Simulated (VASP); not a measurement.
The system is HfN.

```
Hf N
1.0
     0.00000    2.25600    2.25600
     2.25600    0.00000    2.25600
     2.25600    2.25600    0.00000
Hf N
1 1
Direct
  0.00000 0.00000 0.00000
  0.50000 0.50000 0.50000
```

| Quantity | Value |
| --- | --- |
| Program | VASP 6.6.1 |
| Task | relaxation of cell and atoms |
| Functional | PBE |
| Potentials or basis | VASP PAW PBE potentials, release 64 (Hf_pv, N) |
| Cutoff | 600 eV |
| k mesh | 16 × 16 × 16 |
| Occupations | gaussian, width 0.3 eV |
| Spin | no spin polarisation |

At the start: pressure 4.1 GPa; volume 11.48 Å³/atom.

Task: How do energy, volume and symmetry change on relaxing?

Result: Over 3 steps the energy falls by 2.2 meV/atom and the volume is 11.66 Å³/atom (+1.5 %); space group Fm-3m (No. 225, to 0.1 Å) before and after.

Step by step:
```tsv
step	energy change (eV)	largest force (eV/Å)	pressure (GPa)	volume (Å³)
1	0.0000	0.0000	4.14	22.96
2	0.0105	0.0000	-7.06	23.97
3	-0.0044	0.0000	-0.02	23.31
```

Final structure:
```cif
data_structure
_symmetry_space_group_name_H-M 'P 1'
_symmetry_Int_Tables_number 1
_cell_length_a 3.2064
_cell_length_b 3.2064
_cell_length_c 3.2064
_cell_angle_alpha 60.000
_cell_angle_beta 60.000
_cell_angle_gamma 60.000
_cell_volume 23.31
loop_
_atom_site_label
_atom_site_type_symbol
_atom_site_fract_x
_atom_site_fract_y
_atom_site_fract_z
_atom_site_occupancy
Hf1 Hf 0.00000 0.00000 0.00000 1
N1 N 0.50000 0.50000 0.50000 1
```

Caveat: so wide a smearing shifts energies and pressures; an odd number of electrons without spin polarisation forces a metal; a magnetic or distorted state may lie lower.

Timing: the PBE cell relaxation behind this (2 atoms in its input) took 3.1 min (wall time) on one MPI rank of Intel Xeon 8481C. Command: `mpirun -np 1 vasp_std > vasp.out`. The host was shared with other jobs, which can slow a run.
